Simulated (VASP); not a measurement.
# Mo in VASP: single point with PBE

Aim: the single point of Mo with PBE.

Program: VASP 6.6.1. These are calculated values, not measurements. Logs are shortened: lines on timing, memory, paths and dates and some standing lists are left out, and cuts for length are marked.

### Step 1. The cell of the first run

The cell holds a slab with vacuum, 3 atoms: a = 3.217 Å, b = 3.217 Å, c = 23.326 Å, α = 90.00°, β = 90.00°, γ = 90.00°.

### Step 2. Single point, PBE

The input, INCAR:

```
PREC     = Accurate       # precision mode
ENCUT    = 400            # plane-wave cutoff, eV
EDIFF    = 1E-6           # SCF threshold, eV
ISMEAR   = 1              # smearing method
SIGMA    = 0.1            # smearing width, eV
LREAL    = False          # projectors in reciprocal space
LASPH    = True           # aspherical terms in the spheres
NELM     = 120            # most SCF steps
ALGO     = Normal         # electronic algorithm
ISIF     = 2              # what is computed and relaxed
LWAVE    = False          # write WAVECAR
LCHARG   = False          # write CHGCAR
LDIPOL   = True         
IDIPOL   = 3            
DIPOL    = 0.5 0.5 0.661
GGA      = PE             # functional
NBANDS   = 28             # bands
GGA_COMPAT= False        
NELMDL   = -8
```

The input, KPOINTS:

```
regular mesh
0
Gamma
  10 10 1
```

The input, POSCAR:

```
Mo
1.0
    3.2165956294      0.0000000000      0.0000000000
    0.0000000000      3.2165956294      0.0000000000
    0.0000000000      0.0000000000     23.3256473995
Mo
3
Direct
    0.0000000000      0.0000000000      0.5970313513
    0.5000000000      0.5000000000      0.6642928370
    0.0000000000      0.0000000000      0.7213969688
```

Potentials or basis: VASP PAW PBE potentials, release 64 (Mo_sv).

Command:

```
$ cat potpaw_PBE.64/Mo_sv/POTCAR > POTCAR
$ mpirun -np 1 vasp_std > vasp.out
```

OUTCAR:

```text
PREC = Accurate
   ENCUT = 400
   EDIFF = 1E-6
   ISMEAR = 1
   LREAL = False
   LASPH = True
   NELM = 120
   ISIF = 2
   GGA = PE
   NELMDL = -8

 ion  position               nearest neighbor table
   1  0.000  0.000  0.597-   2 2.76   2 2.76   2 2.76   2 2.76   3 2.90
   2  0.500  0.500  0.664-   3 2.64   3 2.64   3 2.64   3 2.64   1 2.76   1 2.76   1 2.76   1 2.76

   3  0.000  0.000  0.721-   2 2.64   2 2.64   2 2.64   2 2.64   1 2.90

  LATTYP: Found a simple tetragonal cell.
 ALAT       =     3.2165956294
 C/A-ratio  =     7.2516567474

  Lattice vectors:

 A1 = (   3.2165956294,   0.0000000000,   0.0000000000)
 A2 = (   0.0000000000,   3.2165956294,   0.0000000000)
 A3 = (   0.0000000000,   0.0000000000,  23.3256473995)

Analysis of symmetry for initial positions (statically):
=====================================================================
 Subroutine PRICEL returns:
 Original cell was already a primitive cell.

 Routine SETGRP: Setting up the symmetry group for a
 simple tetragonal supercell.

 Subroutine GETGRP returns: Found  8 space group operations
 (whereof  8 operations were pure point group operations)
 out of a pool of 16 trial point group operations.

The static configuration has the point symmetry C_4v.

Analysis of symmetry for dynamics (positions and initial velocities):
=====================================================================
 Subroutine PRICEL returns:
 Original cell was already a primitive cell.

 Routine SETGRP: Setting up the symmetry group for a
 simple tetragonal supercell.

 Subroutine GETGRP returns: Found  8 space group operations
 (whereof  8 operations were pure point group operations)
 out of a pool of 16 trial point group operations.

The dynamic configuration has the point symmetry C_4v.

 Subroutine INISYM returns: Found  8 space group operations
 (whereof  8 operations are pure point group operations),
 and found     1 'primitive' translations

----------------------------------------------------------------------------------------

                                     Primitive cell

  volume of cell :     241.3385

  direct lattice vectors                    reciprocal lattice vectors
     3.216595629  0.000000000  0.000000000     0.310887695  0.000000000  0.000000000
     0.000000000  3.216595629  0.000000000     0.000000000  0.310887695  0.000000000
     0.000000000  0.000000000 23.325647399     0.000000000  0.000000000  0.042871265

  length of vectors
     3.216595629  3.216595629 23.325647399     0.310887695  0.310887695  0.042871265

  position of ions in fractional coordinates (direct lattice)
     0.000000000  0.000000000  0.597031351
     0.500000000  0.500000000  0.664292837
     0.000000000  0.000000000  0.721396969

  ion indices of the primitive-cell ions
   primitive index   ion index
                 1           1
                 2           2
                 3           3

----------------------------------------------------------------------------------------

 KPOINTS: regular mesh

Automatic generation of k-mesh.
 Grid dimensions read from file:
 generate k-points for:   10   10    1

 Generating k-lattice:

  Cartesian coordinates                     Fractional coordinates (reciprocal lattice)
     0.031088769  0.000000000  0.000000000     0.100000000  0.000000000  0.000000000
     0.000000000  0.031088769  0.000000000     0.000000000  0.100000000  0.000000000
     0.000000000  0.000000000  0.042871265     0.000000000  0.000000000  1.000000000

  Length of vectors
     0.031088769  0.031088769  0.042871265

  Shift w.r.t. Gamma in fractional coordinates (k-lattice)
     0.000000000  0.000000000  0.000000000

 Subroutine IBZKPT returns following result:
 ===========================================

 Found     21 irreducible k-points:

 Following reciprocal coordinates:
            Coordinates               Weight
  0.000000  0.000000  0.000000      1.000000
  0.100000  0.000000  0.000000      4.000000
  0.200000  0.000000  0.000000      4.000000
  0.300000  0.000000  0.000000      4.000000
  0.400000  0.000000  0.000000      4.000000
  0.500000  0.000000  0.000000      2.000000
[... 13 lines left out ...]
  0.500000  0.400000  0.000000      4.000000
  0.500000  0.500000  0.000000      1.000000
   k-points           NKPTS =     21   k-points in BZ     NKDIM =     21   number of bands    NBANDS=     28
   number of dos      NEDOS =    301   number of ions     NIONS =      3
   total plane-waves  NPLWV =  92160
   dimension x,y,z NGX =    24 NGY =   24 NGZ =  160
   dimension x,y,z NGXF=    48 NGYF=   48 NGZF=  320
   ions per type =               3
   NGX,Y,Z   is equivalent  to a cutoff of  12.40, 12.40, 11.40 a.u.
   NGXF,Y,Z  is equivalent  to a cutoff of  24.81, 24.81, 22.81 a.u.
 SYSTEM =  unknown system
   PREC   = accura    normal or accurate (medium, high low for compatibility)
   ISTART =      0    job   : 0-new  1-cont  2-samecut
   ICHARG =      2    charge: 1-file 2-atom 10-const
   ISPIN  =      1    spin polarized calculation?
   LNONCOLLINEAR =      F non collinear calculations
   LSORBIT =      F    spin-orbit coupling
   LASPH  =      T    aspherical Exc in radial PAW
   ENCUT  =  400.0 eV  29.40 Ry    5.42 a.u.   5.25  5.25 38.04*2*pi/ulx,y,z
   NELM   =    120;   NELMIN=  2; NELMDL= -8     # of ELM steps
   EDIFF  = 0.1E-05   stopping-criterion for ELM
   LREAL  =      F    real-space projection
   EDIFFG = 0.1E-04   stopping-criterion for IOM
   NSW    =      0    number of steps for IOM
   IBRION =     -1    ionic relax: 0-MD 1-quasi-New 2-CG
   NFREE  =      0    steps in history (QN), initial steepest desc. (CG)
   ISIF   =      2    stress and relaxation
   ISYM   =      2    0-nonsym 1-usesym 2-fastsym
   POTIM  = 0.5000    time-step for ionic-motion
   TEBEG  =    0.0;   TEEND  =   0.0 temperature during run
   PSTRESS=    0.0 pullay stress
   NELECT =      42.0000    total number of electrons
   NUPDOWN=      -1.0000    fix difference up-down
   EMIN   =  10.00;   EMAX   =-10.00  energy-range for DOS
   EFERMI =   0.00;   METHOD = LEGACY
   ISMEAR =     1;   SIGMA  =   0.10  broadening in eV -4-tet -1-fermi 0-gaus
   EFERMI_NEDOS =   21; number of points for ismear=-14 and -15
   IALGO  =     38    algorithm
   IMIX   =      4    mixing-type and parameters
     AMIX     =   0.40;   BMIX     =  1.00
     AMIX_MAG =   1.60;   BMIX_MAG =  1.00
  volume/ion in A,a.u.               =      80.45       542.88
  Fermi-wavevector in a.u.,A,eV,Ry     =   0.914006  1.727221 11.366402  0.835407
  Thomas-Fermi vector in A             =   2.038583
   LORBIT       =      0    0 simple, 1 ext, 2 COOP (PROOUT), +10 PAW based schemes
   GGA     = PE    functional components
   LHFCALC =     F    Hartree Fock is set to
   AEXX    =    0.0000 exact exchange contribution
   IVDW    =     0    specifies the selected vdW correction
   LEPSILON=     F    determine dielectric tensor
   LRPA    =     F    only Hartree local field effects (RPA)
 non-spin polarized calculation
 Methfessel and Paxton  Order N= 1 SIGMA  =   0.10
  energy-cutoff  :      400.00
  volume of cell :      241.34
 maximum number of plane-waves:      4448
 NGX is ok and might be reduce to    24

 dipolmoment           0.000000      0.000000      0.000659 electrons x Angstroem

 number of electron      42.0000003 magnetization

 dipolmoment           0.000000      0.000000     -0.007088 electrons x Angstroem

 Free energy of the ion-electron system (eV)
  ---------------------------------------------------
  ext. energy  EPLUGINS =         0.00000000
  ---------------------------------------------------
  free energy    TOTEN  =       -28.27083581 eV

  energy without entropy =      -28.26325780  energy(sigma->0) =      -28.26830980

 E-fermi :  -0.5887     XC(G=0):  -3.6179

 val. band max:       -0.5900102060   @ k =   0.4000   0.1000   0.0000
 cond. band min:      -0.5878824434   @ k =   0.3000   0.3000   0.0000
 fundamental gap:      0.0021277626
 Fermi energy:        -0.5886899508

 k-point     1 :       0.0000    0.0000    0.0000
  band No.  band energies     occupation
      1     -61.7374      2.00000
      2     -61.5050      2.00000
      3     -61.3164      2.00000
      4     -35.9760      2.00000
      5     -35.9760      2.00000
      6     -35.9009      2.00000
[... 20 lines left out ...]
     27       1.6153      0.00000
     28       1.6153      0.00000

 k-point     2 :       0.1000    0.0000    0.0000
  band No.  band energies     occupation
      1     -61.7274      2.00000
      2     -61.5042      2.00000
      3     -61.3232      2.00000
      4     -36.0539      2.00000
      5     -35.9549      2.00000
      6     -35.9010      2.00000
[... 20 lines left out ...]
     27       1.3672     -0.00000
     28       1.9494      0.00000

 k-point     3 :       0.2000    0.0000    0.0000
  band No.  band energies     occupation
      1     -61.6990      2.00000
      2     -61.5027      2.00000
      3     -61.3423      2.00000
      4     -36.1664      2.00000
      5     -35.9510      2.00000
      6     -35.8940      2.00000
[... 20 lines left out ...]
     27       1.2637     -0.00000
     28       2.0923      0.00000

 k-point     4 :       0.3000    0.0000    0.0000
  band No.  band energies     occupation
      1     -61.6571      2.00000
      2     -61.5038      2.00000
      3     -61.3698      2.00000
      4     -36.2610      2.00000
      5     -36.0300      2.00000
      6     -35.8017      2.00000
[... 485 lines left out ...]
     27       1.5951      0.00000
     28       2.0455      0.00000

 k-point    20 :       0.5000    0.4000    0.0000
  band No.  band energies     occupation
      1     -61.5675      2.00000
      2     -61.5121      2.00000
      3     -61.3927      2.00000
      4     -36.3237      2.00000
      5     -36.2926      2.00000
      6     -35.7911      2.00000
[... 20 lines left out ...]
     27       1.9478      0.00000
     28       2.7304      0.00000

 k-point    21 :       0.5000    0.5000    0.0000
  band No.  band energies     occupation
      1     -61.5659      2.00000
      2     -61.5107      2.00000
      3     -61.3911      2.00000
      4     -36.3292      2.00000
      5     -36.3292      2.00000
      6     -35.8035      2.00000
[... 20 lines left out ...]
     27       2.4879      0.00000
     28       2.4879      0.00000

------------------------ aborting loop because EDIFF is reached ----------------------------------------

 vacuum level on the upper side and lower side of the slab       (xc-potential included)        -0.071         0.050

  FORCE on cell =-STRESS in cart. coord.  units (eV):
  Direction    XX          YY          ZZ          XY          YZ          ZX
  --------------------------------------------------------------------------------------
  -------------------------------------------------------------------------------------
  Total       -6.7406539     -6.7406539     -1.6188714      0.0000000      0.0000000      0.0000000
  in kB      -44.7492717    -44.7492717    -10.7472241      0.0000000      0.0000000      0.0000000
  external PRESSURE =     -33.4152558 kB  Pullay stress =       0.0000000 kB

 VOLUME and BASIS-vectors are now :
 -----------------------------------------------------------------------------
  energy-cutoff  :      400.00
  volume of cell :      241.34
      direct lattice vectors                 reciprocal lattice vectors
     3.216595629  0.000000000  0.000000000     0.310887695  0.000000000  0.000000000
     0.000000000  3.216595629  0.000000000     0.000000000  0.310887695  0.000000000
     0.000000000  0.000000000 23.325647399     0.000000000  0.000000000  0.042871265

 POSITION                                       TOTAL-FORCE (eV/Angst)
 -----------------------------------------------------------------------------------
      0.00000      0.00000     13.92614         0.000000      0.000000      0.990138
      1.60830      1.60830     15.49506         0.000000      0.000000     -1.167519
      0.00000      0.00000     16.82705         0.000000     -0.000000      0.177381
 -----------------------------------------------------------------------------------
    total drift:                                0.000000     -0.000000     -0.000092

  FREE ENERGIE OF THE ION-ELECTRON SYSTEM (eV)
  ---------------------------------------------------
  free  energy   TOTEN  =       -28.2708358076 eV

  energy  without entropy=      -28.2632577997  energy(sigma->0) =      -28.26830980

 vacuum level on the upper side and lower side of the slab         3.147         3.327
```

Run time: 3.2 min. Hardware: 1 thread of Intel Xeon 8481C, shared host; peak memory 0.31 GiB.

What came out:

| Quantity | Value |
| --- | --- |
| Free energy | -28.2708 eV |
| Largest force | 1.168 eV/Å |
| Band gap on the k mesh | zero (bands 21 and 22 overlap by 1.26 eV) |

Forces on the atoms (eV/Å):
```
Mo   0.000  0.000  0.990
Mo   0.000  0.000 -1.168
Mo   0.000  0.000  0.177
```
